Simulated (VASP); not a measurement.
## PbSe2: single point with PBE

PbSe2:

```xyz
3
Lattice="2.0843 1.2034 5.7328 -2.0843 1.2034 5.7328 0.0000 -2.4068 5.7328" Properties=species:S:1:pos:R:3 pbc="T T T"
Pb    0.0000    0.0000    0.0000
Se    0.0000    0.0000    4.0114
Se    0.0000    0.0000   13.1869
```

| Property | Result |
| --- | --- |
| Program | VASP 6.6.1 |
| Task | single point |
| Functional | PBE |
| Potentials or basis | VASP PAW PBE potentials, release 64 (Pb_d, Se) |
| Cutoff | 500 eV |
| k mesh | 10 × 10 × 10 |
| Occupations | gaussian, width 0.05 eV |
| Spin | no spin polarisation |
| Dipole correction | no |
| Further INCAR settings | ALGO = Normal; EDIFF = 1e-06; NBANDS = 20 |

```
Pressure               : -1.4 GPa
Largest force          : 0.006 eV/Å
Band gap on the k mesh : zero (bands 13 and 14 overlap by 0.70 eV)
```

Forces on the atoms (eV/Å):
```
Pb   0.000  0.000  0.000
Se   0.000  0.000 -0.006
Se   0.000  0.000  0.006
```

Levels at points of the mesh, in eV from the Fermi level:
```
           k point  band 9  band 10  band 11  band 12  band 13  band 14  band 15  band 16  band 17  band 18
(0.00, 0.00, 0.00)   -0.99    -0.96    -0.96    -0.57    -0.57    -0.48     3.05     3.75     3.75     7.47
(0.50, 0.00, 0.00)   -3.71    -2.62    -2.08    -1.69    -1.45     0.67     3.39     5.32     5.34     7.06
(0.50, 0.50, 0.00)   -4.27    -2.54    -1.40    -1.28    -0.04     0.16     2.85     4.10     5.30     5.48
(0.50, 0.50, 0.50)   -2.20    -1.32    -1.32    -0.22    -0.22     1.54     2.58     4.09     4.09     6.26
```

Wall time 9.5 min on 1 thread of Intel Xeon 8259CL (shared host), peak memory 0.44 GiB.

Caveat: semilocal functionals underestimate gaps, so a narrow gap can read as zero; spin-orbit coupling is left out, which moves the levels of the heavy elements.
